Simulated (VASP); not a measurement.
Set up this calculation in VASP 6.6.1, as the native input.

* Task: relaxation of cell and atoms
* Functional: PBE
* Potentials or basis: VASP PAW PBE potentials, release 64 (Cd, O)
* Cutoff: 600 eV
* k mesh: 8 × 8 × 8
* Occupations: gaussian, width 0.1 eV
* Spin: collinear spin
* Starting moments: [0.0, 0.0, 0.0, 0.0, 0.64, 0.64, 0.64] μB
* Dipole correction: no
* Further INCAR settings: ALGO = Normal; EDIFF = 1e-07; IBRION = 2; EDIFFG = -0.01; NSW = 100; ISIF = 3

The structure of Cd3O4 lies in POSCAR:

```
Cd3O4
1.0
    4.6647121507      0.0000000000      0.0000000000
    0.0000000000      4.6647121507      0.0000000000
    0.0000000000      0.0000000000      4.6647121507
Cd O
3 4
Direct
    0.5000000000      0.5000000000      0.0000000000
    0.0000000000      0.5000000000      0.5000000000
    0.5000000000      0.0000000000      0.5000000000
    0.5000000000      0.5000000000      0.5000000000
    0.5000000000      0.0000000000      0.0000000000
    0.0000000000      0.5000000000      0.0000000000
    0.0000000000      0.0000000000      0.5000000000
```

The cell was generated, and may not be a known phase.

One way to write it, as run:

INCAR

```
SYSTEM = Cd3O4
ALGO = Normal ; EDIFF = 1E-7
EDIFFG = -0.01 ; ENCUT = 600
GGA = PE ; GGA_COMPAT = .FALSE.
IBRION = 2 ; ISIF = 3
ISMEAR = 0 ; ISPIN = 2
KPAR = 4 ; LASPH = .TRUE.
LCHARG = .FALSE. ; LORBIT = 11
LREAL = .FALSE. ; LWAVE = .FALSE.
MAGMOM = 0 0 0 0 0.64 0.64 0.64 ; NELM = 200
NELMIN = 4 ; NSW = 100
PREC = Accurate ; SIGMA = 0.1
```

KPOINTS

```
k-points
0
G
  8 8 8
  0 0 0
```

Potentials or basis: VASP PAW PBE potentials, release 64 (Cd, O).

The run is started by

```console
$ cat potpaw_PBE.64/Cd/POTCAR potpaw_PBE.64/O/POTCAR > POTCAR
$ mpirun -np 4 vasp_std > vasp.out
```

It gave:

```yaml
Relaxed_volume: 14.62 Å³/atom
Relaxed_cell: a = 4.677 Å, b = 4.677 Å, c = 4.677 Å, α = 90.00°, β = 90.00°, γ = 90.00°
Space_group_after_relaxing_to_0.1_Å: Pm-3m (No. 221)
Energy_gained_by_relaxing: 0.3 meV/atom
Ionic_steps: 3
Pressure_after_relaxing: 0.0 GPa
Band_gap_on_the_k_mesh: zero (filled and empty bands overlap)
Net_moment: 2.00 μB per cell
Site_moments: Cd +0.02; O +0.08, +0.52 (each value once) μB
Valence_electrons_inside_the_program's_atomic_spheres: Cd 10.21; O 4.93, 4.82 (each value once)
```

Caveat: semilocal functionals underestimate gaps, and a narrow one can read as zero.

Wall time 5.9 min on 4 MPI ranks on Intel(R) Xeon(R) 6975P-C (Granite Rapids), with other jobs on the host, peak memory 0.44 GiB a rank.
